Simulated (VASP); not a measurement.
# GaSbH in VASP: relaxation of the atoms with PBE+D3(BJ)

Aim: the relaxation of the atoms of GaSbH with PBE+D3(BJ).

All numbers are computed with VASP 6.6.1; they aren't measurements. Logs are shortened: lines on timing, memory, paths and dates and some standing lists are left out, and cuts for length are marked.

## (1) The cell of the first run

The cell holds a slab with vacuum, 3 atoms: a = 4.349 Å, b = 4.349 Å, c = 16.205 Å, α = 90.00°, β = 90.00°, γ = 120.00°.

## (2) Relaxation of the atoms, PBE+D3(BJ), collinear spin

INCAR reads:

```
PREC = Accurate
ENCUT = 450
EDIFF = 1E-7
ISMEAR = 0
SIGMA = 0.05
LREAL = F
LASPH = T
NELM = 200
ALGO = Normal
ISIF = 2
LWAVE = F
LCHARG = F
ISPIN = 2
MAGMOM = 0 0 1
LORBIT = 11
LDIPOL = T
IDIPOL = 3
DIPOL = 0.5 0.5 0.267
GGA = PE
IVDW = 12
IBRION = 2
NSW = 36
EDIFFG = -0.025
GGA_COMPAT = F
NELMIN = 4
NELMDL = -8
```

KPOINTS reads:

```
Automatic mesh
0
Gamma
  6 6 1
```

POSCAR reads:

```
GaSbH
1.0
    4.3491655765      0.0000000000      0.0000000000
   -2.1745827882      3.7664878745      0.0000000000
    0.0000000000      0.0000000000     16.2051451955
Ga Sb H
1 1 1
Selective dynamics
Direct
    0.3333333333      0.6666666667      0.2903488453  F F F
    0.6666666667      0.3333333333      0.2468351842  F F F
    0.7777777778      0.8888888889      0.2630987853  F F T
```

Potentials or basis: VASP PAW PBE potentials, release 64 (Ga_d, Sb, H).

Started as:

```sh
$ cat potpaw_PBE.64/Ga_d/POTCAR potpaw_PBE.64/Sb/POTCAR potpaw_PBE.64/H/POTCAR > POTCAR
$ mpirun -np 1 vasp_std > vasp.out
```

OUTCAR:

```text
PREC = Accurate
   ENCUT = 450
   EDIFF = 1E-7
   ISMEAR = 0
   LREAL = F
   LASPH = T
   NELM = 200
   ISIF = 2
   ISPIN = 2
   LORBIT = 11
   GGA = PE
   IVDW = 12
   IBRION = 2
   NSW = 36
   EDIFFG = -0.025
   NELMIN = 4
   NELMDL = -8
 IVDW          = 12

 ion  position               nearest neighbor table
   1  0.333  0.667  0.290-   3 1.73   2 2.61   2 2.61   2 2.61
   2  0.667  0.333  0.247-   3 2.23   3 2.23   1 2.61   1 2.61   1 2.61
   3  0.778  0.889  0.263-   1 1.73   2 2.23   2 2.23

  LATTYP: Found a hexagonal cell.
 ALAT       =     4.3491655765
 C/A-ratio  =     3.7260354683

  Lattice vectors:

 A1 = (   4.3491655765,   0.0000000000,   0.0000000000)
 A2 = (  -2.1745827882,   3.7664878745,   0.0000000000)
 A3 = (   0.0000000000,   0.0000000000,  16.2051451955)

Analysis of symmetry for initial positions (statically):
=====================================================================
 Subroutine PRICEL returns:
 Original cell was already a primitive cell.

 Routine SETGRP: Setting up the symmetry group for a
 hexagonal supercell.

 Subroutine GETGRP returns: Found  2 space group operations
 (whereof  2 operations were pure point group operations)
 out of a pool of 24 trial point group operations.

The static configuration has the point symmetry C_1h.

Analysis of symmetry for dynamics (positions and initial velocities):
=====================================================================
 Subroutine PRICEL returns:
 Original cell was already a primitive cell.

 Routine SETGRP: Setting up the symmetry group for a
 hexagonal supercell.

 Subroutine GETGRP returns: Found  2 space group operations
 (whereof  2 operations were pure point group operations)
 out of a pool of 24 trial point group operations.

The dynamic configuration has the point symmetry C_1h.

Analysis of constrained symmetry for selective dynamics:
=====================================================================
 Subroutine PRICEL returns:
 Original cell was already a primitive cell.

 Routine SETGRP: Setting up the symmetry group for a
 hexagonal supercell.

 Subroutine GETGRP returns: Found  2 space group operations
 (whereof  2 operations were pure point group operations)
 out of a pool of 24 trial point group operations.

The constrained configuration has the point symmetry C_1h.

Analysis of structural, dynamic, and magnetic symmetry:
=====================================================================
 Subroutine PRICEL returns:
 Original cell was already a primitive cell.

 Routine SETGRP: Setting up the symmetry group for a
 hexagonal supercell.

 Subroutine GETGRP returns: Found  2 space group operations
 (whereof  2 operations were pure point group operations)
 out of a pool of 24 trial point group operations.

The overall configuration has the point symmetry C_1h.
[... 467 lines left out ...]

 number of electron      19.0000008 magnetization       0.0011650

 dipolmoment           0.000000      0.000000     -0.053138 electrons x Angstroem

 Free energy of the ion-electron system (eV)
  ---------------------------------------------------
  ext. energy  EPLUGINS =         0.00000000
  ---------------------------------------------------
  free energy    TOTEN  =        -8.48773663 eV

  energy without entropy =       -8.48188746  energy(sigma->0) =       -8.48481204

 E-fermi :  -2.3415     XC(G=0):  -2.8310

 val. band max:       -2.3544780062   @ k =   0.5000   0.3333   0.0000
 cond. band min:      -2.3285291624   @ k =   0.0000   0.3333   0.0000
 fundamental gap:      0.0259488438
 Fermi energy:        -2.3414925456

 spin component 1

 k-point     1 :       0.0000    0.0000    0.0000
  band No.  band energies     occupation
      1     -17.4467      1.00000
      2     -17.4322      1.00000
      3     -17.3863      1.00000
      4     -17.3771      1.00000
      5     -17.3521      1.00000
      6     -13.3614      1.00000
      7      -6.0939      1.00000
      8      -3.5986      1.00000
      9      -3.2898      1.00000
     10      -3.0295      1.00000
     11      -1.1723      0.00000
     12      -0.0500      0.00000
     13       0.9836      0.00000
     14       1.8489      0.00000
[... 189 lines left out ...]
  band No.  band energies     occupation
      1     -17.4509      1.00000
      2     -17.4203      1.00000
      3     -17.3972      1.00000
      4     -17.3724      1.00000
      5     -17.3451      1.00000
      6     -11.4277      1.00000
      7      -9.3631      1.00000
      8      -7.0674      1.00000
      9      -3.2664      1.00000
     10      -2.5224      1.00000
     11      -0.5682      0.00000
     12       2.5692      0.00000
     13       2.6523      0.00000
     14       3.4636      0.00000
 Fermi energy:        -2.3414925456

 spin component 2

 k-point     1 :       0.0000    0.0000    0.0000
  band No.  band energies     occupation
      1     -17.4467      1.00000
      2     -17.4321      1.00000
      3     -17.3862      1.00000
      4     -17.3770      1.00000
      5     -17.3521      1.00000
      6     -13.3610      1.00000
      7      -6.0933      1.00000
      8      -3.5979      1.00000
      9      -3.2895      1.00000
     10      -3.0292      1.00000
     11      -1.1718      0.00000
     12      -0.0493      0.00000
     13       0.9840      0.00000
     14       1.8906      0.00000
[... 192 lines left out ...]
      3     -17.3972      1.00000
      4     -17.3723      1.00000
      5     -17.3450      1.00000
      6     -11.4273      1.00000
      7      -9.3628      1.00000
      8      -7.0668      1.00000
      9      -3.2658      1.00000
     10      -2.5218      1.00000
     11      -0.5676      0.00000
     12       2.5694      0.00000
     13       2.6526      0.00000
     14       3.4640      0.00000

------------------------ aborting loop because EDIFF is reached ----------------------------------------

 vacuum level on the upper side and lower side of the slab       (xc-potential included)        -0.352         0.222

 Edisp (eV)   -0.36238

 E8    (eV) :    -0.1685

  FORCE on cell =-STRESS in cart. coord.  units (eV):
  Direction    XX          YY          ZZ          XY          YZ          ZX
  --------------------------------------------------------------------------------------
  -------------------------------------------------------------------------------------
  Total       1.06177     0.77378     0.43639     0.24940     0.21865     0.37871
  in kB       6.40832     4.67018     2.63384     1.50527     1.31964     2.28570
  external pressure =        4.57 kB  Pullay stress =        0.00 kB
[... 18 lines left out ...]
  FREE ENERGIE OF THE ION-ELECTRON SYSTEM (eV)
  ---------------------------------------------------
  free  energy   TOTEN  =        -8.8501151265 eV

  energy  without entropy=       -8.8442659480  energy(sigma->0) =       -8.84719054

 reached required accuracy - stopping structural energy minimisation

 vacuum level on the upper side and lower side of the slab         1.570         2.204

 total charge

# of ion       s       p       d       tot
------------------------------------------
    1        1.021   0.623   9.962  11.607
    2        1.177   1.231   0.037   2.446
    3        0.434   0.007   0.000   0.441
--------------------------------------------------
tot          2.632   1.862   9.999  14.493

 magnetization (x)

# of ion       s       p       d       tot
------------------------------------------
    1        0.000   0.000   0.000   0.000
    2        0.000   0.000   0.000   0.000
    3        0.000   0.000   0.000   0.000
--------------------------------------------------
tot          0.000   0.000   0.000   0.001
```

OSZICAR:

```text
N       E                     dE             d eps       ncg     rms          rms(c)
DAV:   1     0.825074768624E+02    0.82507E+02   -0.72857E+03   824   0.944E+02
DAV:   2    -0.104525187777E+01   -0.83553E+02   -0.81482E+02   902   0.197E+02
[... 188 lines left out ...]
DAV:   3    -0.848773436057E+01    0.10672E-03   -0.67737E-04   998   0.162E-01    0.249E-02
DAV:   4    -0.848773540751E+01   -0.10469E-05   -0.81130E-05   974   0.656E-02    0.110E-02
DAV:   5    -0.848773674467E+01   -0.13372E-05   -0.10994E-05   944   0.230E-02    0.460E-03
DAV:   6    -0.848773710160E+01   -0.35693E-06   -0.23986E-06   950   0.962E-03    0.183E-03
DAV:   7    -0.848773665931E+01    0.44229E-06   -0.29976E-07   914   0.354E-03    0.954E-04
DAV:   8    -0.848773663406E+01    0.25249E-07   -0.55626E-08   622   0.130E-03
   9 F= -.88501151E+01 E0= -.88471905E+01  d E =-.204674E+00  mag=     0.0014
```

It took 17 min on 1 thread of Intel Xeon 8259CL, shared host; peak memory 0.45 GiB.

Results:

```
Free energy                                           : -8.8501 eV
Energy gained by relaxing                             : 68.2 meV/atom
Ionic steps                                           : 9
Net moment                                            : 0.00 μB per cell
Valence electrons inside the program's atomic spheres : Ga 11.61; Sb 2.45; H 0.44
Dispersion energy per atom                            : -0.121 eV
```

Step by step:
```csv
step,energy change (eV),largest force on free atoms (eV/Å),pressure (GPa)
1,0.0000,0.2360,1.15
2,-0.0027,0.2357,1.15
3,-0.0107,0.2328,1.14
4,-0.0262,0.2213,1.11
5,-0.0558,0.2219,1.02
6,-0.1240,0.2556,0.80
7,-0.1982,0.1404,0.34
8,-0.1993,0.1059,0.53
9,-0.2047,0.0179,0.46
```

Final structure:
```
Ga Sb H
1.0
     4.34917    0.00000    0.00000
    -2.17458    3.76649    0.00000
     0.00000    0.00000   16.20515
Ga Sb H
1 1 1
Direct
  0.33333 0.66667 0.29035
  0.66667 0.33333 0.24684
  0.77778 0.88889 0.20388
```

Caveat: spin-orbit coupling is left out, which moves the levels of the heavy elements.
